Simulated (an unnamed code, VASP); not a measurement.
## One calculation of Ge, two programs

POSCAR

```
Ge
1.0
    3.8738995418     -0.0000000037     -0.0001392912
   -0.0000000053      5.4785212670     -0.0002943835
    1.9368745143     -2.7393731049      2.0413615280
Ge
2
Direct
    0.0000311601      0.0037957579     -0.0000321311
    0.4999688399      0.7462042421      0.0000321311
```

The input INCAR.step1:

```
PREC = Accurate
ENCUT = 550
ISMEAR = 0
SIGMA = 0.02
LREAL = F
LASPH = T
NELM = 120
NBANDS = 21
GGA = PE
ALGO = Normal
EDIFF = 1E-5
LWAVE = T
LCHARG = F
GGA_COMPAT = F
```

Contents of INCAR.step2:

```
PREC = Accurate
ENCUT = 550
EDIFF = 1E-6
ISMEAR = 0
SIGMA = 0.02
LREAL = F
LASPH = T
NELM = 120
ALGO = Normal
ISIF = 2
LWAVE = F
LCHARG = F
METAGGA = R2SCAN
LMIXTAU = T
NBANDS = 21
ISTART = 1
GGA_COMPAT = F
```

The input KPOINTS:

```
Automatic mesh
0
Gamma
  9 7 16
```

Input for the unnamed code:

```yaml
crystal:
  lattice:
    - [3.8738995418, -3.7e-09, -0.0001392912]
    - [-5.3e-09, 5.478521267, -0.0002943835]
    - [1.9368745143, -2.7393731049, 2.041361528]
  atoms:
    - { symbol: Ge, position: [3.11601e-05, 0.0037957579, -3.21311e-05] }
    - { symbol: Ge, position: [0.4999688399, 0.7462042421, 3.21311e-05] }
basis:
  ecutwfc: 500
  xc_grid: 3
kpoints:
  mp_grid: { grid: [9, 7, 16] }
hamiltonian:
  xc: r2scan
scf:
  occupations: { method: gaussian, width: 0.02 }
  initial_density: { chi_scale: 0.1 }
output:
  forces: true
  eigenvalues: true
  stress: true
```

Alike in both runs: task single point; functional r2SCAN; k mesh 9 × 7 × 16; occupations gaussian, width 0.02 eV; no spin polarisation.

|  | VASP | unnamed code |
| --- | --- | --- |
| version | VASP 6.6.1 | unnamed code |
| potentials or method | VASP PAW PBE potentials, release 64 (Ge_d) | scalar-relativistic, plane waves, PAW |
| plane-wave cutoff (eV) | 550 | 500 |
| valence electrons in the cell | 28 | 28 |

The unnamed code gave:

```
gap on the k mesh at the Fermi level (eV)                     : 0.11
pressure (GPa)                                                : 4.3
traceless stress, the component that is largest in VASP (GPa) : -4.34
rms of the force components (eV/Å)                            : 0.000
```

**Question.** What did VASP give for the same quantities?

**Answer.** gap on the k mesh at the Fermi level (eV): 0.09; pressure (GPa): 4.5; traceless stress, the component that is largest in VASP (GPa): -4.33; rms of the force components (eV/Å): 0.004.

VASP's potentials were made for PBE, not for r2SCAN. Atom by atom the forces differ by 0.004 eV/Å (rms over components).

Cost of the runs:

- unnamed code: 21 s of wall time on 2 threads of an Arm Neoverse V2, started by `dft run input.yaml --threads 2 --pin off --max-ram 5120MiB --backend cpu --events-out ev --progress --plain --runs-dir out`.

Each run was timed once on a host shared with other jobs, which can slow it. A run may also have computed things that aren't shown. The unnamed code was a development build. These times show the scale of the cost.
